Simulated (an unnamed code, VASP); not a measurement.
**TaN: VASP beside the unnamed code**

Contents of POSCAR:

```
TaN
1.0
    0.0000000000      2.2113230000      2.2113230000
    2.2113230000      0.0000000000      2.2113230000
    2.2113230000      2.2113230000      0.0000000000
Ta N
1 1
Direct
    0.5000000000      0.5000000000      0.5000000000
    0.0000000000      0.0000000000      0.0000000000
```

Contents of INCAR.step1:

```
PREC = Accurate
ENCUT = 1460
ISMEAR = -1
SIGMA = 0.05
LREAL = F
LASPH = T
NELM = 200
LMAXMIX = 4
LDAU = T
LDAUTYPE = 2
LDAUL = 2 -1
LDAUU = 8 0
LDAUJ = 0 0
NBANDS = 16
GGA = PE
ALGO = Normal
EDIFF = 1E-5
LWAVE = T
LCHARG = F
GGA_COMPAT = F
```

Contents of INCAR.step2:

```
PREC = Accurate
ENCUT = 1460
EDIFF = 1E-6
ISMEAR = -1
SIGMA = 0.05
LREAL = F
LASPH = T
NELM = 200
ALGO = Normal
ISIF = 2
LWAVE = F
LCHARG = F
LMAXMIX = 4
LDAU = T
LDAUTYPE = 2
LDAUL = 2 -1
LDAUU = 8 0
LDAUJ = 0 0
LDAUPRINT = 1
METAGGA = R2SCAN
LMIXTAU = T
NBANDS = 16
ISTART = 1
GGA_COMPAT = F
```

Contents of KPOINTS:

```
Automatic mesh
0
Gamma
  10 10 10
```

input.yaml

```yaml
crystal:
  lattice:
    - [0.0, 2.211323, 2.211323]
    - [2.211323, 0.0, 2.211323]
    - [2.211323, 2.211323, 0.0]
  atoms:
    - { symbol: Ta, position: [0.5, 0.5, 0.5] }
    - { symbol: "N", position: [0.0, 0.0, 0.0] }
hamiltonian:
  xc: r2scan
  pseudopotentials: { kind: paw }
  hubbard: { sites: [{ species: Ta, l: d, u_eff: 8.0 }] }
kpoints:
  mp_grid: { grid: [10, 10, 10] }
scf:
  occupations: { method: fermi_dirac, width: 0.05 }
  n_extra_bands: 6
output:
  forces: true
  stress: true
  eigenvalues: true
  dos: { projected: true, de: 0.05, nscf_kmesh: { grid: [15, 15, 15] } }
```

Alike in both runs: functional r2SCAN; k mesh 10 × 10 × 10; occupations fermi-dirac, width 0.05 eV; no spin polarisation; Hubbard terms Ta d U = 8.0 eV.

```csv
,VASP,unnamed code
version,VASP 6.6.1,unnamed code
potentials or method,"VASP PAW PBE potentials, release 64 (Ta_sv_GW, N_h)",unnamed-code PAW
plane-wave cutoff (eV),1460,500
valence electrons in the cell,18,18
task,single point,projected density of states
```

|  | VASP | unnamed code | unnamed code less VASP |
| --- | --- | --- | --- |
| gap on the k mesh at the Fermi level (eV) | none | none | - |
| pressure (GPa) | 18.6 | 2.5 | -16.08 |

VASP's potentials were made for PBE, not for r2SCAN. The programs project onto different local orbitals, so the same U acts differently, and such runs can settle in different states. A gap of «none» marks a metal or a gap that the smearing closes.

Spin-orbit coupling is off throughout.

Run times:

- unnamed code: 2.9 s of wall time on 2 threads of an Intel Xeon Platinum 8375C (Ice Lake), started by `dft run input.yaml --threads 2 --pin off --max-ram 5632MiB --backend cpu --events-out ev --progress --plain --runs-dir out`.

Each run was timed once on a host shared with other jobs, which can slow it. A run may also have computed things that aren't shown. The unnamed code was a development build. These times show the scale of the cost.
